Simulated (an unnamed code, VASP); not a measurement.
# One calculation of TiO2, two programs

INCAR

```
SYSTEM = TiO2
PREC = Accurate ; ENCUT = 520
EDIFF = 1E-6 ; ISMEAR = -1
SIGMA = 0.05 ; LREAL = .False.
LASPH = .True. ; NELM = 100
ALGO = Normal ; ISIF = 2
LWAVE = .False. ; LCHARG = .False.
GGA = PE ; NBANDS = 33
```

File KPOINTS:

```
Automatic mesh
0
Gamma
  7 7 10
  0 0 0
```

Contents of POSCAR:

```
TiO2
1.0
    4.6544543012      0.0000000000      0.0000000000
    0.0000000000      4.6544543012      0.0000000000
    0.0000000000      0.0000000000      2.9979386759
Ti O
2 4
Direct
    0.0000000000      0.0000000000      0.0000000000
    0.5000000000      0.5000000000      0.5000000000
    0.3060000000      0.3060000000      0.0000000000
    0.1940000000      0.8060000000      0.5000000000
    0.6940000000      0.6940000000      0.0000000000
    0.8060000000      0.1940000000      0.5000000000
```

Input for the unnamed code:

```yaml
crystal:
  lattice:
    - [4.6544543012, 0.0, 0.0]
    - [0.0, 4.6544543012, 0.0]
    - [0.0, 0.0, 2.9979386759]
  atoms:
    - { symbol: Ti, position: [0.0, 0.0, 0.0] }
    - { symbol: Ti, position: [0.5, 0.5, 0.5] }
    - { symbol: O, position: [0.306, 0.306, 0.0] }
    - { symbol: O, position: [0.194, 0.806, 0.5] }
    - { symbol: O, position: [0.694, 0.694, 0.0] }
    - { symbol: O, position: [0.806, 0.194, 0.5] }
kpoints:
  mp_grid: { grid: [7, 7, 10] }
  band_path:
    path:
      - [0.0, 0.0, 0.0]
      - [0.0, 0.5, 0.0]
      - [0.5, 0.5, 0.0]
      - [0.0, 0.0, 0.0]
      - [0.0, 0.0, 0.5]
      - [0.0, 0.5, 0.5]
      - [0.5, 0.5, 0.5]
      - [0.0, 0.0, 0.5]
      - [0.0, 0.5, 0.0]
    npoints: 5
scf:
  occupations: { method: fermi_dirac, width: 0.05 }
hamiltonian:
  xc: pbe
  pseudopotentials: { kind: all_electron, lapw: { basis_error: 0.0005 } }
output:
  forces: true
  stress: true
  eigenvalues: true
```

Change from the starting cell: volume scaled by 1.04.

Alike in both runs: task single point; functional PBE; k mesh 7 × 7 × 10; occupations fermi-dirac, width 0.05 eV; no spin polarisation.

```csv
,VASP,unnamed code
version,VASP 6.6.1,unnamed code
potentials or method,"VASP PAW PBE potentials, release 64 (Ti_sv, O), cutoff 520 eV","all-electron LAPW, scalar-relativistic"
```

The unnamed code gave:

* pressure (GPa): -3.6
* traceless stress, the component that is largest in VASP (GPa): -2.21
* rms of the force components (eV/Å): 0.013

Q: What did VASP give for the same quantities?

A: Pressure (GPa): -3.0; traceless stress, the component that is largest in VASP (GPa): -1.97; rms of the force components (eV/Å): 0.026.

Atom by atom the forces differ by 0.013 eV/Å (rms over components). The unnamed code ran all-electron here, and VASP with PAW potentials.

Cost of the runs:

|  | unnamed code | VASP |
| --- | --- | --- |
| wall time | 73 s | not given |
| run on | 2 threads | 1 core |
| processor | Arm Neoverse V1 | Intel Xeon 6975P-C (Granite Rapids) |
| launch command | `dft run input.yaml --threads 2 --pin off --max-ram 6144MiB --backend cpu --events-out ev --progress --plain --runs-dir out` | `mpirun -np 1 vasp_std > vasp.out` |

Each time is that of a single run on a shared host, so it is rough. A time includes anything else that the run computed. The unnamed code was a development build. These times show the scale of the cost.
